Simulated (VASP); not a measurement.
# Al2O3 (R3m) in VASP: settings compared

The runs below take Al2O3 through single point, with BLYP, PBE.

Everything below comes from runs of VASP 6.6.1. Logs are shortened: lines on timing, memory, paths and dates and some standing lists are left out, and cuts for length are marked.

### 1 The cell of the first run

The structure is trigonal, space group R3m (No. 160). The conventional cell has a = 2.830 Å, b = 2.830 Å, c = 16.310 Å, α = 90.00°, β = 90.00°, γ = 120.00°. Al (site symmetry 3m) has 6 O at 1.85 to 1.87 Å within 2.5 Å. Al (site symmetry 3m) has 5 O at 1.63 to 1.85 Å within 2.2 Å. O (site symmetry 3m) has 3 Al at 1.63 Å within 2.2 Å. O (site symmetry 3m) has 4 Al at 1.81 to 1.87 Å and 6 O at 2.41 to 2.46 Å within 2.5 Å. Within 2.5 Å of O (site symmetry 3m) lie 4 Al at 1.85 Å and 6 O at 2.41 to 2.45 Å.

### 2 Single point, BLYP

INCAR reads:

```
AGGAC = 1.0
AGGAX = 1.0
ALDAC = 0.0
ALDAX = 1.0
ALGO = Normal
EDIFF = 1E-6
ENCUT = 600
GGA = B5
GGA_COMPAT = F
ISIF = 2
ISMEAR = 0
LASPH = T
LCHARG = F
LREAL = F
LWAVE = F
NBANDS = 20
NELM = 120
PREC = Accurate
SIGMA = 0.01
```

KPOINTS reads:

```
k-points
0
Gamma
  3 3 3
```

POSCAR reads:

```
Al2O3
1.0
    1.4149790462      0.8169385332      5.4367963977
   -1.4149790462      0.8169385332      5.4367963977
    0.0000000000     -1.6338770665      5.4367963977
Al O
2 3
Direct
    0.8070612800      0.8070612800      0.8070612800
    0.3067396100      0.3067396100      0.3067396100
    0.9718274100      0.9718274100      0.9718274100
    0.4178758700      0.4178758700      0.4178758700
    0.1934948100      0.1934948100      0.1934948100
```

Potentials or basis: VASP PAW PBE potentials, release 64 (Al, O).

Started as:

```
cat potpaw_PBE.64/Al/POTCAR potpaw_PBE.64/O/POTCAR > POTCAR
mpirun -np 1 vasp_std > vasp.out
```

OUTCAR:

```text
EDIFF = 1E-6
   ENCUT = 600
   GGA = B5
   ISIF = 2
   ISMEAR = 0
   LASPH = T
   LREAL = F
   NELM = 120
   PREC = Accurate

 ion  position               nearest neighbor table
   1  0.807  0.807  0.807-   5 1.85   5 1.85   5 1.85   4 1.87   4 1.87   4 1.87   2 3.17   2 3.17
                             2 3.17   2 3.18   2 3.18   2 3.18
   2  0.307  0.307  0.307-   3 1.63   3 1.63   3 1.63   4 1.81   5 1.85   1 3.17   1 3.17   1 3.17
                             1 3.18   1 3.18   1 3.18
   3  0.972  0.972  0.972-   2 1.63   2 1.63   2 1.63
   4  0.418  0.418  0.418-   2 1.81   1 1.87   1 1.87   1 1.87
   5  0.193  0.193  0.193-   2 1.85   1 1.85   1 1.85   1 1.85

  LATTYP: Found a trigonal (rhomboedric) cell.
 ALAT       =     5.6769982683
 COS(alpha) =     0.8757511180

  Lattice vectors:

 A1 = (   1.4149790462,   0.8169385332,   5.4367963977)
 A2 = (  -1.4149790462,   0.8169385332,   5.4367963977)
 A3 = (   0.0000000000,  -1.6338770665,   5.4367963977)

Analysis of symmetry for initial positions (statically):
=====================================================================
 Subroutine PRICEL returns:
 Original cell was already a primitive cell.

 Routine SETGRP: Setting up the symmetry group for a
 trigonal (rhombohedral) supercell.

 Subroutine GETGRP returns: Found  6 space group operations
 (whereof  6 operations were pure point group operations)
 out of a pool of 12 trial point group operations.

The static configuration has the point symmetry C_3v.

Analysis of symmetry for dynamics (positions and initial velocities):
=====================================================================
 Subroutine PRICEL returns:
 Original cell was already a primitive cell.

 Routine SETGRP: Setting up the symmetry group for a
 trigonal (rhombohedral) supercell.

 Subroutine GETGRP returns: Found  6 space group operations
 (whereof  6 operations were pure point group operations)
 out of a pool of 12 trial point group operations.

The dynamic configuration has the point symmetry C_3v.

 Subroutine INISYM returns: Found  6 space group operations
 (whereof  6 operations are pure point group operations),
 and found     1 'primitive' translations
[... 76 lines left out ...]
   ISPIN  =      1    spin polarized calculation?
   LNONCOLLINEAR =      F non collinear calculations
   LSORBIT =      F    spin-orbit coupling
   LASPH  =      T    aspherical Exc in radial PAW
   ENCUT  =  600.0 eV  44.10 Ry    6.64 a.u.  11.34 11.34 11.34*2*pi/ulx,y,z
   NELM   =    120;   NELMIN=  2; NELMDL= -5     # of ELM steps
   EDIFF  = 0.1E-05   stopping-criterion for ELM
   LREAL  =      F    real-space projection
   EDIFFG = 0.1E-04   stopping-criterion for IOM
   NSW    =      0    number of steps for IOM
   IBRION =     -1    ionic relax: 0-MD 1-quasi-New 2-CG
   NFREE  =      0    steps in history (QN), initial steepest desc. (CG)
   ISIF   =      2    stress and relaxation
   ISYM   =      2    0-nonsym 1-usesym 2-fastsym
   POTIM  = 0.5000    time-step for ionic-motion
   TEBEG  =    0.0;   TEEND  =   0.0 temperature during run
   PSTRESS=    0.0 pullay stress
   NELECT =      24.0000    total number of electrons
   NUPDOWN=      -1.0000    fix difference up-down
   EMIN   =  10.00;   EMAX   =-10.00  energy-range for DOS
   EFERMI =   0.00;   METHOD = LEGACY
   ISMEAR =     0;   SIGMA  =   0.01  broadening in eV -4-tet -1-fermi 0-gaus
   EFERMI_NEDOS =   21; number of points for ismear=-14 and -15
   IALGO  =     38    algorithm
   IMIX   =      4    mixing-type and parameters
     AMIX     =   0.40;   BMIX     =  1.00
     AMIX_MAG =   1.60;   BMIX_MAG =  1.00
  volume/ion in A,a.u.               =       7.54        50.89
  Fermi-wavevector in a.u.,A,eV,Ry     =   1.408210  2.661131 26.981097  1.983055
  Thomas-Fermi vector in A             =   2.530391
   LORBIT       =      0    0 simple, 1 ext, 2 COOP (PROOUT), +10 PAW based schemes
   GGA     = B5    functional components
   LHFCALC =     F    Hartree Fock is set to
   AEXX    =    0.0000 exact exchange contribution
   IVDW    =     0    specifies the selected vdW correction
   LEPSILON=     F    determine dielectric tensor
   LRPA    =     F    only Hartree local field effects (RPA)
 non-spin polarized calculation
 Gauss-broadening in eV      SIGMA  =   0.01
  energy-cutoff  :      600.00
  volume of cell :       37.71
 maximum number of plane-waves:      1270
 NGX is ok and might be reduce to    48
   NGX = 23   NGY = 23   NGZ = 23

 number of electron      24.0000000 magnetization

 Free energy of the ion-electron system (eV)
  ---------------------------------------------------
  ext. energy  EPLUGINS =         0.00000000
  ---------------------------------------------------
  free energy    TOTEN  =       -33.37946498 eV

  energy without entropy =      -33.37946498  energy(sigma->0) =      -33.37946498

 E-fermi :   9.0362     XC(G=0): -11.6541

 val. band max:        8.8907708802   @ k =   0.0000   0.0000   0.0000
 cond. band min:      15.1496091446   @ k =   0.0000   0.0000   0.0000
 fundamental gap:      6.2588382645
 Fermi energy:         9.0361601392

 k-point     1 :       0.0000    0.0000    0.0000
  band No.  band energies     occupation
      1     -12.2686      2.00000
      2     -10.0985      2.00000
      3      -8.7925      2.00000
      4       3.2242      2.00000
      5       3.7580      2.00000
      6       4.4908      2.00000
[... 127 lines left out ...]
     19      24.4758      0.00000
     20      25.6188      0.00000

------------------------ aborting loop because EDIFF is reached ----------------------------------------

  FORCE on cell =-STRESS in cart. coord.  units (eV):
  Direction    XX          YY          ZZ          XY          YZ          ZX
  --------------------------------------------------------------------------------------
  -------------------------------------------------------------------------------------
  Total       18.7061223     18.7061223     15.4401016      0.0000000     -0.0000000      0.0000000
  in kB      794.8050956    794.8050956    656.0350245      0.0000000     -0.0000000      0.0000000
  external PRESSURE =     748.5484052 kB  Pullay stress =       0.0000000 kB

 VOLUME and BASIS-vectors are now :
 -----------------------------------------------------------------------------
  energy-cutoff  :      600.00
  volume of cell :       37.71
      direct lattice vectors                 reciprocal lattice vectors
     1.414979046  0.816938533  5.436796398     0.353362123  0.204013717  0.061310615
    -1.414979046  0.816938533  5.436796398    -0.353362123  0.204013717  0.061310615
     0.000000000 -1.633877066  5.436796398     0.000000000 -0.408027434  0.061310615

 POSITION                                       TOTAL-FORCE (eV/Angst)
 -----------------------------------------------------------------------------------
      0.00000     -0.00000     13.16348         0.000000      0.000000     -0.090287
      0.00000     -0.00000      5.00304         0.000000      0.000000     -0.078606
      0.00000     -0.00000     15.85088         0.000000      0.000000     -0.043316
      0.00000     -0.00000      6.81572         0.000000      0.000000     -0.385009
      0.00000     -0.00000      3.15598         0.000000     -0.000000      0.597218
 -----------------------------------------------------------------------------------
    total drift:                                0.000000      0.000000     -0.000242

  FREE ENERGIE OF THE ION-ELECTRON SYSTEM (eV)
  ---------------------------------------------------
  free  energy   TOTEN  =       -33.3794649817 eV

  energy  without entropy=      -33.3794649817  energy(sigma->0) =      -33.37946498
```

OSZICAR:

```text
N       E                     dE             d eps       ncg     rms          rms(c)
DAV:   1     0.971756582025E+02    0.97176E+02   -0.13941E+04   240   0.127E+03
DAV:   2    -0.352343387348E+02   -0.13241E+03   -0.13013E+03   272   0.273E+02
DAV:   3    -0.397482039496E+02   -0.45139E+01   -0.45038E+01   328   0.485E+01
DAV:   4    -0.397719392965E+02   -0.23735E-01   -0.23733E-01   296   0.381E+00
DAV:   5    -0.397721993201E+02   -0.26002E-03   -0.26002E-03   324   0.385E-01    0.154E+01
DAV:   6    -0.334515250886E+02    0.63207E+01   -0.17355E+01   264   0.308E+01    0.481E+00
DAV:   7    -0.333932057959E+02    0.58319E-01   -0.69462E-01   292   0.579E+00    0.253E+00
DAV:   8    -0.333792757691E+02    0.13930E-01   -0.34421E-02   276   0.186E+00    0.910E-01
DAV:   9    -0.333791876394E+02    0.88130E-04   -0.11141E-02   296   0.910E-01    0.143E-01
DAV:  10    -0.333794560644E+02   -0.26843E-03   -0.47154E-04   284   0.175E-01    0.452E-02
DAV:  11    -0.333794628569E+02   -0.67925E-05   -0.26503E-05   308   0.515E-02    0.282E-02
DAV:  12    -0.333794650194E+02   -0.21625E-05   -0.12582E-05   280   0.345E-02    0.102E-02
DAV:  13    -0.333794649817E+02    0.37680E-07   -0.11816E-06   220   0.942E-03
   1 F= -.33379465E+02 E0= -.33379465E+02  d E =-.330168E-95
```

stdout:

```text
POSCAR found type information on POSCAR AlO
 POSCAR found :  2 types and       5 ions
 scaLAPACK will be used
 -----------------------------------------------------------------------------
|                                                                             |
|                                                                             |
|     You enforced a specific xc type in the INCAR file but a different       |
|     I HOPE YOU KNOW WHAT YOU ARE DOING!                                     |
|                                                                             |
 -----------------------------------------------------------------------------

 LDA part: xc-table for (Slater(with rela. corr.)+VWN5), standard interpolation
 POSCAR, INCAR and KPOINTS ok, starting setup
 FFT: planning ... GRIDC
 FFT: planning ... GRID_SOFT
 FFT: planning ... GRID
 WAVECAR not read
 entering main loop
```

Run time: 76 s. Hardware: 1 thread of Intel Xeon Platinum 8375C at 2.90GHz (Ice Lake), shared host; peak memory 0.29 GiB.

What came out:

| Quantity | Value |
| --- | --- |
| Free energy | -33.3795 eV |
| Pressure | 74.9 GPa |
| Largest force | 0.597 eV/Å |
| Band gap on the k mesh | 6.26 eV |

Forces on the atoms (eV/Å):
```
Al   0.000  0.000 -0.090
Al   0.000  0.000 -0.079
O    0.000  0.000 -0.043
O    0.000  0.000 -0.385
O    0.000  0.000  0.597
```

Stress tensor (GPa, compression positive):
```
79.48  0.00  0.00
 0.00 79.48  0.00
 0.00  0.00 65.60
```

Caveat: the k points lie up to 0.86 Å⁻¹ apart; the PAW data sets were made with another functional, which shifts forces and pressure a little.

### 3 Single point, PBE

This run uses another cell than the first one, of 9.00 Å³/atom.

INCAR reads:

```
PREC = Accurate
ENCUT = 600
EDIFF = 1E-6
ISMEAR = 0
SIGMA = 0.1
LREAL = False
LASPH = True
NELM = 120
ALGO = Normal
ISIF = 2
LWAVE = False
LCHARG = False
GGA = PE
NBANDS = 20
GGA_COMPAT = False
```

KPOINTS reads:

```
Automatic mesh
0
Gamma
  3 3 3
```

Edit POSCAR of step 2 so:

```diff
@@ -2,5 +2,5 @@
 1.0
-    1.4149790462      0.8169385332      5.4367963977
-   -1.4149790462      0.8169385332      5.4367963977
-    0.0000000000     -1.6338770665      5.4367963977
+    1.5008432480      0.8665122532      5.7667137800
+   -1.5008432480      0.8665122532      5.7667137800
+    0.0000000000     -1.7330245065      5.7667137800
 Al O
```

Potentials or basis: VASP PAW PBE potentials, release 64 (Al, O).

Started as:

```
cat potpaw_PBE.64/Al/POTCAR potpaw_PBE.64/O/POTCAR > POTCAR
mpirun -np 1 vasp_std > vasp.out
```

Run time: 41 s. Hardware: 1 thread of Intel Xeon Platinum 8375C at 2.90GHz (Ice Lake), shared host; peak memory 0.29 GiB.

It converged, with:

```yaml
Free_energy: -36.8541 eV
Pressure: 7.4 GPa
Largest_force: 0.040 eV/Å
Band_gap_on_the_k_mesh: 4.29 eV
```

Forces in eV/Å, atoms in the order of the input:
```
Al   0.000  0.000 -0.017
Al   0.000  0.000  0.001
O    0.000  0.000 -0.014
O    0.000  0.000 -0.010
O    0.000  0.000  0.040
```

Stress tensor (GPa, compression positive):
```
8.42 0.00 0.00
0.00 8.42 0.00
0.00 0.00 5.47
```

Levels at points of the mesh, in eV from the valence-band top:
```
           k point  band 8  band 9  band 10  band 11  band 12  band 13  band 14  band 15  band 16  band 17
(0.00, 0.00, 0.00)   -1.90   -1.90    -1.01    -1.01     0.00     4.29     7.70     7.86    12.53    12.53
```

Caveat: the k points lie up to 0.81 Å⁻¹ apart.

### 4 Single point, PBE

This run uses another cell than the first one, of 9.00 Å³/atom.

INCAR reads:

```
PREC     = Accurate       # precision mode
ENCUT    = 600            # plane-wave cutoff, eV
EDIFF    = 1E-6           # SCF threshold, eV
ISMEAR   = 0              # smearing method
SIGMA    = 0.1            # smearing width, eV
LREAL    = False          # projectors in reciprocal space
LASPH    = True           # aspherical terms in the spheres
NELM     = 120            # most SCF steps
ALGO     = Normal         # electronic algorithm
ISIF     = 2              # what is computed and relaxed
LWAVE    = False          # write WAVECAR
LCHARG   = False          # write CHGCAR
GGA      = PE             # functional
NBANDS   = 20             # bands
GGA_COMPAT= False
```

KPOINTS reads:

```
Automatic mesh
0
Gamma
  3 3 3
  0.5 0.5 0.5
```

POSCAR is that of step 3.

Started as:

```
cat potpaw_PBE.64/Al/POTCAR potpaw_PBE.64/O/POTCAR > POTCAR
mpirun -np 1 vasp_std > vasp.out
```

Run time: 38 s. Hardware: 1 thread of Intel Xeon Platinum 8375C at 2.90GHz (Ice Lake), shared host; peak memory 0.29 GiB.

The run converged. Its results:

| Item | Value |
| --- | --- |
| Free energy | -36.8549 eV |
| Pressure | 7.4 GPa |
| Largest force | 0.040 eV/Å |
| Band gap on the k mesh | 4.89 eV |

Forces on the atoms (eV/Å):
```
Al   0.000  0.000 -0.017
Al   0.000  0.000  0.001
O    0.000  0.000 -0.013
O    0.000  0.000 -0.010
O    0.000  0.000  0.040
```

Stress tensor (GPa, compression positive):
```
8.43 0.00 0.00
0.00 8.43 0.00
0.00 0.00 5.47
```

Levels at points of the mesh, in eV from the valence-band top:
| k point | band 10 | band 11 | band 12 | band 13 | band 14 | band 15 |
| --- | --- | --- | --- | --- | --- | --- |
| (0.50, 0.50, 0.50) | -1.51 | -0.76 | -0.76 | 6.08 | 6.79 | 8.00 |

Caveat: the k points lie up to 0.81 Å⁻¹ apart; a shifted mesh leaves out Γ, where band edges can lie.

### 5 Summary

| level | cell | k mesh | smearing | gap on the mesh (eV) | pressure (GPa) | largest force (eV/Å) |
| --- | --- | --- | --- | --- | --- | --- |
| BLYP | a = 5.677 Å, angles 28.9°, 5 atoms | 3 × 3 × 3 | gaussian 0.01 eV | 6.26 | 74.9 | 0.60 |
| PBE | a = 6.021 Å, angles 28.9°, 5 atoms | 3 × 3 × 3 | gaussian 0.1 eV | 4.29 | 7.4 | 0.04 |
| PBE | a = 6.021 Å, angles 28.9°, 5 atoms | 3 × 3 × 3, shifted | gaussian 0.1 eV | 4.89 | 7.4 | 0.04 |

Alike in all rows: task single point; potentials or basis VASP PAW PBE potentials, release 64 (Al, O); no spin polarisation; cutoff (eV) 600.

Caveats: all runs use coarse meshes; the PAW data sets were made with another functional, which shifts forces and pressure a little (at least some runs); a shifted mesh leaves out Γ, where band edges can lie (at least some runs).

Absolute energies hang on the potentials; compare differences alone.
